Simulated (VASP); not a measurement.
# Ni (I4_1/amd) in VASP: a series of runs

Ni is run at these levels: PBE; tasks: single point.

All numbers are computed with VASP 6.6.1; they aren't measurements. Logs are shortened: lines on timing, memory, paths and dates and some standing lists are left out, and cuts for length are marked.

### Step 1. The cell of the first run

The structure is tetragonal, space group I4_1/amd (No. 141). Conventional cell: a = 3.657 Å, b = 3.657 Å, c = 1.979 Å, α = 90.00°, β = 90.00°, γ = 90.00°. Within 2.5 Å of Ni (site symmetry -4m2) lie 10 Ni at 1.89 to 2.35 Å.

### Step 2. Single point, PBE, collinear spin, ferromagnetic start

INCAR reads:

```
SYSTEM = Ni
PREC = Accurate
ENCUT = 690
EDIFF = 1E-6
ISMEAR = -1
SIGMA = 0.1
LREAL = .FALSE.
LASPH = .TRUE.
NELM = 200
ALGO = Normal
ISIF = 2
LWAVE = .FALSE.
LCHARG = .TRUE.
ISPIN = 2
MAGMOM = 1 1
LORBIT = 11
LMAXMIX = 4
GGA = PE
LELF = .TRUE.
LVHAR = .TRUE.
NBANDS = 29
GGA_COMPAT = .FALSE.
```

KPOINTS reads:

```
regular mesh
0
G
  20 20 20
  0 0 0
```

POSCAR reads:

```
Ni
1.0
   -1.8283773226      1.8283773226      0.9892524395
    1.8283773226     -1.8283773226      0.9892524395
    1.8283773226      1.8283773226     -0.9892524395
Ni
2
Direct
   -0.3750000000     -0.1250000000     -0.2500000000
    0.3750000000      0.1250000000      0.2500000000
```

Potentials or basis: VASP PAW PBE potentials, release 64 (Ni_sv_GW).

Started as:

```bash
$ cat potpaw_PBE.64/Ni_sv_GW/POTCAR > POTCAR
$ mpirun -np 1 vasp_std > vasp.out
```

OUTCAR:

```text
SYSTEM = Ni
   PREC = Accurate
   ENCUT = 690
   EDIFF = 1E-6
   ISMEAR = -1
   LREAL = .FALSE.
   LASPH = .TRUE.
   NELM = 200
   ISIF = 2
   ISPIN = 2
   LORBIT = 11
   GGA = PE

 ion  position               nearest neighbor table
   1  0.625  0.875  0.750-   2 1.89   2 1.89   2 1.89   2 1.89   2 2.35   2 2.35   2 2.35   2 2.35

   2  0.375  0.125  0.250-   1 1.89   1 1.89   1 1.89   1 1.89   1 2.35   1 2.35   1 2.35   1 2.35

  LATTYP: Found a body centered tetragonal cell.
 ALAT       =     3.6567546452
 C/A-ratio  =     0.5410548617

  Lattice vectors:

 A1 = (  -1.8283773226,   1.8283773226,   0.9892524395)
 A2 = (   1.8283773226,  -1.8283773226,   0.9892524395)
 A3 = (   1.8283773226,   1.8283773226,  -0.9892524395)

Analysis of symmetry for initial positions (statically):
=====================================================================
 Subroutine PRICEL returns:
 Original cell was already a primitive cell.

 Routine SETGRP: Setting up the symmetry group for a
 body centered tetragonal supercell.

 Subroutine GETGRP returns: Found 16 space group operations
 (whereof  4 operations were pure point group operations)
 out of a pool of 16 trial point group operations.

The static configuration has the point symmetry C_2h.
 The point group associated with its full space group is D_4h.

Analysis of symmetry for dynamics (positions and initial velocities):
=====================================================================
 Subroutine PRICEL returns:
 Original cell was already a primitive cell.

 Routine SETGRP: Setting up the symmetry group for a
 body centered tetragonal supercell.

 Subroutine GETGRP returns: Found 16 space group operations
 (whereof  4 operations were pure point group operations)
 out of a pool of 16 trial point group operations.

The dynamic configuration has the point symmetry C_2h.
 The point group associated with its full space group is D_4h.

Analysis of structural, dynamic, and magnetic symmetry:
=====================================================================
 Subroutine PRICEL returns:
 Original cell was already a primitive cell.

 Routine SETGRP: Setting up the symmetry group for a
 body centered tetragonal supercell.

 Subroutine GETGRP returns: Found 16 space group operations
 (whereof  4 operations were pure point group operations)
 out of a pool of 16 trial point group operations.

[... 117 lines left out ...]
   EFERMI_NEDOS =   21; number of points for ismear=-14 and -15
   IALGO  =     38    algorithm
   IMIX   =      4    mixing-type and parameters
     AMIX     =   0.40;   BMIX     =  1.00
     AMIX_MAG =   1.60;   BMIX_MAG =  1.00
  volume/ion in A,a.u.               =       6.61        44.63
  Fermi-wavevector in a.u.,A,eV,Ry     =   2.285648  4.319249 71.079396  5.224188
  Thomas-Fermi vector in A             =   3.223730
   LORBIT       =     11    0 simple, 1 ext, 2 COOP (PROOUT), +10 PAW based schemes
   GGA     = PE    functional components
   LHFCALC =     F    Hartree Fock is set to
   AEXX    =    0.0000 exact exchange contribution
   IVDW    =     0    specifies the selected vdW correction
   LEPSILON=     F    determine dielectric tensor
   LRPA    =     F    only Hartree local field effects (RPA)
 spin polarized calculation
  energy-cutoff  :      690.00
  volume of cell :       13.23
 maximum number of plane-waves:       557
   NGX = 11   NGY = 11   NGZ = 11

 number of electron      35.9999984 magnetization       0.0006225

 number of electron      35.9999984 magnetization      -0.0000983

 Free energy of the ion-electron system (eV)
  ---------------------------------------------------
  ext. energy  EPLUGINS =         0.00000000
  ---------------------------------------------------
  free energy    TOTEN  =        -4.50438635 eV

  energy without entropy =       -4.44639991  energy(sigma->0) =       -4.47539313

 E-fermi :  16.1407     XC(G=0): -17.3353

 val. band max:       16.1384061555   @ k =  -0.1500  -0.4500   0.1000
 cond. band min:      16.1441417320   @ k =   0.2000   0.2000   0.0500
 fundamental gap:      0.0057355765
 Fermi energy:        16.1407309472

 spin component 1

 k-point     1 :       0.0000    0.0000    0.0000
  band No.  band energies     occupation
      1     -88.8111      1.00000
      2     -88.1657      1.00000
      3     -49.6347      1.00000
      4     -49.6347      1.00000
      5     -48.3499      1.00000
      6     -48.3329      1.00000
[... 757 lines left out ...]
     28      50.8144      0.00000
     29      52.2060      0.00000

 [... further k-points ...]

 spin component 2

 k-point     1 :       0.0000    0.0000    0.0000
  band No.  band energies     occupation
      1     -88.8112      1.00000
      2     -88.1658      1.00000
      3     -49.6348      1.00000
      4     -49.6348      1.00000
      5     -48.3500      1.00000
      6     -48.3329      1.00000
[... 757 lines left out ...]
     28      50.8145      0.00000
     29      52.2058      0.00000

 [... further k-points ...]
[... 5 lines left out ...]
  --------------------------------------------------------------------------------------
  -------------------------------------------------------------------------------------
  Total       32.1475582     32.1475582     32.0969718      0.0000000      0.0000000     -0.0000000
  in kB     3893.6759079   3893.6759079   3887.5489409      0.0000000      0.0000000     -0.0000000
  external PRESSURE =    3891.6335856 kB  Pullay stress =       0.0000000 kB

 VOLUME and BASIS-vectors are now :
 -----------------------------------------------------------------------------
  energy-cutoff  :      690.00
  volume of cell :       13.23
      direct lattice vectors                 reciprocal lattice vectors
    -1.828377323  1.828377323  0.989252439     0.000000000  0.273466529  0.505432163
     1.828377323 -1.828377323  0.989252439     0.273466529  0.000000000  0.505432163
     1.828377323  1.828377323 -0.989252439     0.273466529  0.273466529  0.000000000

 POSITION                                       TOTAL-FORCE (eV/Angst)
 -----------------------------------------------------------------------------------
      1.82838      0.91419      0.74194         0.000000      0.000000     -0.000000
     -0.00000      0.91419      0.24731        -0.000000     -0.000000      0.000000
 -----------------------------------------------------------------------------------
    total drift:                               -0.000000      0.000000      0.000000

  FREE ENERGIE OF THE ION-ELECTRON SYSTEM (eV)
  ---------------------------------------------------
  free  energy   TOTEN  =        -4.5043863522 eV

  energy  without entropy=       -4.4463999089  energy(sigma->0) =       -4.47539313

 total charge

# of ion       s       p       d       f       tot
--------------------------------------------------
    1        2.403   6.705   8.148   0.042  17.298
    2        2.403   6.705   8.148   0.042  17.298
--------------------------------------------------
tot          4.805  13.409  16.297   0.084  34.595

 magnetization (x)

# of ion       s       p       d       f       tot
--------------------------------------------------
    1        0.000  -0.000   0.000  -0.000   0.000
    2        0.000  -0.000   0.000  -0.000   0.000
--------------------------------------------------
tot          0.000  -0.000   0.000  -0.000   0.000
```

stdout:

```text
POSCAR found type information on POSCAR Ni
 POSCAR found :  1 types and       2 ions
 scaLAPACK will be used
 LDA part: xc-table for (Slater+PW92), standard interpolation
 POSCAR, INCAR and KPOINTS ok, starting setup
 FFT: planning ... GRIDC
 FFT: planning ... GRID_SOFT
 FFT: planning ... GRID
 WAVECAR not read
 entering main loop
```

It took 6.2 min on 1 thread of Intel Xeon 6975P-C (Granite Rapids), shared host; peak memory 0.63 GiB.

What came out:

```
Free energy                                           : -4.5044 eV
Pressure                                              : 389.2 GPa
Band gap on the k mesh                                : zero (filled and empty bands overlap)
Net moment                                            : 0.00 μB per cell
Valence electrons inside the program's atomic spheres : Ni 17.30
```

Stress tensor (GPa, compression positive):
```
389.37   0.00   0.00
  0.00 389.37   0.00
  0.00   0.00 388.75
```

Levels at points of the mesh, in eV from the Fermi level:
Spin up:
| k point | band 14 | band 15 | band 16 | band 17 | band 18 | band 19 | band 20 | band 21 | band 22 | band 23 |
| --- | --- | --- | --- | --- | --- | --- | --- | --- | --- | --- |
| (0.00, 0.00, 0.00) | -1.76 | -1.76 | -1.70 | -1.70 | 0.24 | 1.39 | 8.88 | 8.88 | 17.29 | 23.25 |
| (0.50, 0.00, 0.00) | -3.42 | -2.33 | -1.53 | -0.31 | -0.29 | 2.67 | 8.32 | 11.88 | 12.63 | 17.55 |
| (0.50, 0.50, 0.00) | -4.61 | -1.93 | -1.93 | -0.85 | -0.85 | -0.39 | -0.39 | 18.02 | 18.02 | 21.24 |
| (0.50, 0.50, 0.50) | -2.71 | -2.42 | -2.42 | -1.40 | -1.40 | -1.34 | -1.34 | 9.06 | 9.06 | 28.82 |
Spin down:
```tsv
k point	band 16	band 17	band 18	band 19	band 20	band 21
(0.00, 0.00, 0.00)	-1.70	-1.70	0.24	1.39	8.88	8.88
(0.50, 0.00, 0.00)	-1.53	-0.31	-0.29	2.66	8.32	11.88
(0.50, 0.50, 0.00)	-1.93	-0.85	-0.85	-0.39	-0.39	18.02
(0.50, 0.50, 0.50)	-2.42	-1.40	-1.40	-1.34	-1.34	9.06
```

Caveat: the cell stands under pressure; the moments typed at the start vanished in this run.

[end of part 1 of 2]
